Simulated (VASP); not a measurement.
Here is a VASP 6.6.1 calculation.

INCAR

```
PREC = Accurate
ENCUT = 520
EDIFF = 1E-6
ISMEAR = 0
SIGMA = 0.02
LREAL = F
LASPH = T
NELM = 100
ALGO = Normal
ISIF = 2
LWAVE = F
LCHARG = T
GGA = PE
LELF = T
LVHAR = T
NBANDS = 35
```

KPOINTS

```
regular mesh
0
Gamma
  12 12 2
```

The input POSCAR:

```
WS2
1.0
    3.0602638552      0.0013433496      0.0000000000
   -1.5289079603      2.7831731275      0.0000000000
    0.0000000000      0.0000000000     15.0235675846
W S
2 4
Direct
    0.3349100699      0.6699401835      0.2500000000
    0.6650899301      0.3300598165      0.7500000000
    0.3343223215      0.6687379007      0.6442489774
    0.6656776785      0.3312620993      0.1442489774
    0.3343223215      0.6687379007      0.8557510226
    0.6656776785      0.3312620993      0.3557510226
```

Potentials or basis: VASP PAW PBE potentials, release 64 (W_sv, S).

Run with:

```bash
$ cat potpaw_PBE.64/W_sv/POTCAR potpaw_PBE.64/S/POTCAR > POTCAR
$ mpirun -np 1 vasp_std > vasp.out
```

(1) What does it give for the largest force?

(2) Predict the pressure.

(3) What does it give for the band gap on the k mesh?

Answers

(1) 0.004 eV/Å.

(2) 2.9 GPa.

(3) 1.72 eV (least direct gap 2.02 eV).

Caveat: the stress differs along the axes, from -0 to 9 GPa; spin-orbit coupling is left out, which moves the levels of the heavy elements; this functional lacks dispersion, which binds layers or chains, so the pressure and a relaxed spacing across them are unreliable.

The PBE single point behind this (6 atoms in its input) took 4.5 min on one MPI rank of AMD EPYC 9R45 (Zen 5). The host was shared with other jobs, which can slow a run.
